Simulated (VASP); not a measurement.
Set up this calculation in VASP 6.6.1, as the native input.

| Item | Value |
| --- | --- |
| Task | single point |
| Functional | LDA |
| Potentials or basis | VASP PAW LDA potentials, release 64 (Co_sv) |
| Cutoff | 690 eV |
| k mesh | 11 × 11 × 15 |
| Occupations | fermi-dirac, width 0.1 eV |
| Spin | no spin polarisation |
| Dipole correction | no |
| Further INCAR settings | ALGO = Normal; EDIFF = 1e-06; NBANDS = 32 |

The structure of Co lies in POSCAR:

```
Co
1.0
    3.7649786110      0.0000000000      0.0000000000
   -1.8824893055      3.2605671218      0.0000000000
    0.0000000000      0.0000000000      2.3049006355
Co
3
Direct
    0.0000000000      0.0000000000      0.0000000000
    0.3333333333      0.6666666667      0.5000000000
    0.6666666667      0.3333333333      0.5000000000
```

This isn't the form of Co at room conditions, which is hcp.

One way to write it, as run:

INCAR

```
SYSTEM = Co
ALGO     = Normal         ! electronic algorithm
EDIFF    = 1E-6           ! SCF threshold, eV
ENCUT    = 690            ! plane-wave cutoff, eV
GGA_COMPAT= .FALSE.      
ISIF     = 2              ! what is computed and relaxed
ISMEAR   = -1             ! smearing method
LASPH    = .TRUE.         ! aspherical terms in the spheres
LCHARG   = .FALSE.        ! write CHGCAR
LREAL    = .FALSE.        ! projectors in reciprocal space
LWAVE    = .FALSE.        ! write WAVECAR
NBANDS   = 32             ! bands
NELM     = 120            ! most SCF steps
PREC     = Accurate       ! precision mode
SIGMA    = 0.1            ! smearing width, eV
```

KPOINTS

```
k-points
0
G
  11 11 15
  0 0 0
```

Potentials or basis: VASP PAW LDA potentials, release 64 (Co_sv).

Run with:

```console
$ cat potpaw_LDA.64/Co_sv/POTCAR > POTCAR
$ mpirun -np 1 vasp_std > vasp.out
```

Results of the run:

| Item | Value |
| --- | --- |
| Pressure | 12.4 GPa |
| Band gap on the k mesh | zero (an odd number of electrons rules out a gap without spin polarisation) |

Caveat: the cell stands under pressure; the run has no spin polarisation.

Wall time 2.7 min on 1 thread of Intel(R) Xeon(R) Platinum 8375C CPU @ 2.90GHz (Ice Lake) (shared host), peak memory 0.23 GiB.
